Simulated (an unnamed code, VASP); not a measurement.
MnSi: VASP beside the unnamed code

```
Mn Si
1.0
     2.65428    0.00000    0.00000
     0.00000    2.65428    0.00000
     0.00000    0.00000    3.24040
Mn Si
1 1
Direct
  0.50000 0.50000 0.50000
  0.00000 0.00000 0.00000
```

Alike in both runs: functional PBE; k mesh 6 × 6 × 6; occupations gaussian, width 0.1 eV; collinear spin.

The unnamed code relaxed the structure, and its values are those at the end. VASP's run is a single point on that final structure, the one shown.

|  | VASP | unnamed code |
| --- | --- | --- |
| version | VASP 6.6.1 | unnamed code |
| potentials or method | VASP PAW PBE potentials, release 64 (Mn_pv, Si) | scalar-relativistic, plane waves, PAW |
| plane-wave cutoff (eV) | 520 | 420 |
| valence electrons in the cell | 17 | 19 |

```csv
,VASP,unnamed code,unnamed code less VASP
gap on the k mesh at the Fermi level (eV),none,none,-
pressure (GPa),0.2,0.2,+0.02
net moment per atom (μB),0.73,0.73,-0.001
size of the moment on the site where the two differ most (μB),1.50,1.46,-0.042
```

Site moments also hang on the region over which each program counts them. A gap of «none» marks a metal or a gap that the smearing closes. VASP's potentials hold 17 valence electrons a cell and the unnamed code's 19, so a difference there can come from the potentials and not from the codes.

The k mesh is coarse, so the values compare programs but aren't converged.

Time and hardware:

|  | VASP | unnamed code |
| --- | --- | --- |
| wall time | not given | 4.6 s |
| run on | 1 core | 1 thread |
| processor | Intel Xeon 6975P-C (Granite Rapids) | Intel Xeon 6975P-C (Granite Rapids) |
| launch command | `mpirun -np 1 vasp_std > vasp.out` | `dft run input.yaml --threads 1 --pin off --max-ram 2560MiB --backend cpu --events-out ev --progress --plain --runs-dir out` |

Each run was timed once on a host shared with other jobs, which can slow it. The unnamed code's time covers its whole relaxation, of 4 steps. The unnamed code was a development build.
